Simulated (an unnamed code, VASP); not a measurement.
**AlGa3Sb4 in VASP and in the unnamed code**

File INCAR:

```
PREC = Accurate
ENCUT = 500
EDIFF = 1E-6
ISMEAR = -1
SIGMA = 0.02
LREAL = F
LASPH = T
NELM = 120
ALGO = Normal
ISIF = 2
LWAVE = F
LCHARG = F
GGA = PE
NBANDS = 41
GGA_COMPAT = F
```

File KPOINTS:

```
Automatic mesh
0
Gamma
  6 4 4
```

POSCAR

```
AlGa3Sb4
1.0
    4.3493941520      0.0000000000      0.0000000000
    0.0000000000      8.6923476855      0.0000000000
    0.0000000000      0.0000000000      6.1358683291
Al Sb Ga
1 4 3
Direct
    0.0000000000      0.0000000000      0.0008982759
    0.5000000000      0.0000000000      0.2523734677
    0.0000000000      0.2509489627      0.7493316345
    0.5000000000      0.5000000000      0.2485595349
    0.0000000000      0.7490510373      0.7493316345
    0.5000000000      0.2512367087      0.5000717937
    0.0000000000      0.5000000000     -0.0006381350
    0.5000000000      0.7487632913      0.5000717937
```

Input for the unnamed code:

```yaml
crystal:
  lattice:
    - [4.349394152, 0.0, 0.0]
    - [0.0, 8.6923476855, 0.0]
    - [0.0, 0.0, 6.1358683291]
  atoms:
    - { symbol: Al, position: [0.0, 0.0, 0.0008982759] }
    - { symbol: Sb, position: [0.5, 0.0, 0.2523734677] }
    - { symbol: Ga, position: [0.5, 0.2512367087, 0.5000717937] }
    - { symbol: Sb, position: [0.0, 0.2509489627, 0.7493316345] }
    - { symbol: Ga, position: [0.0, 0.5, -0.000638135] }
    - { symbol: Sb, position: [0.5, 0.5, 0.2485595349] }
    - { symbol: Ga, position: [0.5, 0.7487632913, 0.5000717937] }
    - { symbol: Sb, position: [0.0, 0.7490510373, 0.7493316345] }
kpoints:
  mp_grid: { grid: [6, 4, 4] }
  band_path:
    path:
      - [[0.0, 0.0, 0.0], [0.5, -3.132992503347e-34, -5.465788655987e-18], [0.5, 0.5, -5.465788655987e-18], [-1.328488567989e-51, 0.5, -1.106052909975e-34], [0.0, 0.0, 0.0], [-1.755337443968e-35, -7.173742085136e-51, 0.5], [0.5, -3.132992503347e-34, 0.5], [0.5, 0.5, 0.5], [-1.755337443968e-35, 0.5, 0.5], [-1.755337443968e-35, -7.173742085136e-51, 0.5]]
      - [[0.5, -3.132992503347e-34, -5.465788655987e-18], [0.5, -3.132992503347e-34, 0.5]]
      - [[-1.328488567989e-51, 0.5, -1.106052909975e-34], [-1.755337443968e-35, 0.5, 0.5]]
      - [[0.5, 0.5, -5.465788655987e-18], [0.5, 0.5, 0.5]]
    npoints: 10
hamiltonian:
  xc: pbe
scf:
  occupations: { method: fermi_dirac, width: 0.02 }
  n_extra_bands: 6
output:
  forces: true
  stress: true
  eigenvalues: true
  write_density: true
  write_potential: true
  elf: true
  volumetric_format: npy
```

Alike in both runs: task single point; functional PBE; k mesh 6 × 4 × 4; occupations fermi-dirac, width 0.02 eV; no spin polarisation.

```csv
,VASP,unnamed code
version,VASP 6.6.1,unnamed code
potentials or method,"VASP PAW PBE potentials, release 64 (Al, Sb, Ga_d)","plane waves, PAW"
plane-wave cutoff (eV),500,420
valence electrons in the cell,62,102
```

```tsv
	VASP	unnamed code	unnamed code less VASP
pressure (GPa)	1.8	1.7	-0.10
rms of the force components (eV/Å)	0.017	0.020	+0.0037
```

VASP's potentials hold 62 valence electrons a cell and the unnamed code's 102, so a difference there can come from the potentials and not from the codes.

Spin-orbit coupling is off throughout.

Time and hardware:

|  | VASP | unnamed code |
| --- | --- | --- |
| wall time | not given | 45 s |
| run on | 1 core | 2 threads |
| processor | virtual AMD Turin | AMD EPYC 7R13 (Zen 3) |
| launch command | `mpirun -np 1 vasp_std > vasp.out` | `dft run input.yaml --threads 2 --pin off --max-ram 29491MiB --backend cpu --events-out ev --progress --plain --runs-dir out` |

Each time is that of a single run on a host shared with other jobs, which can slow it. A run may also have computed things that aren't shown. The unnamed code was a development build.
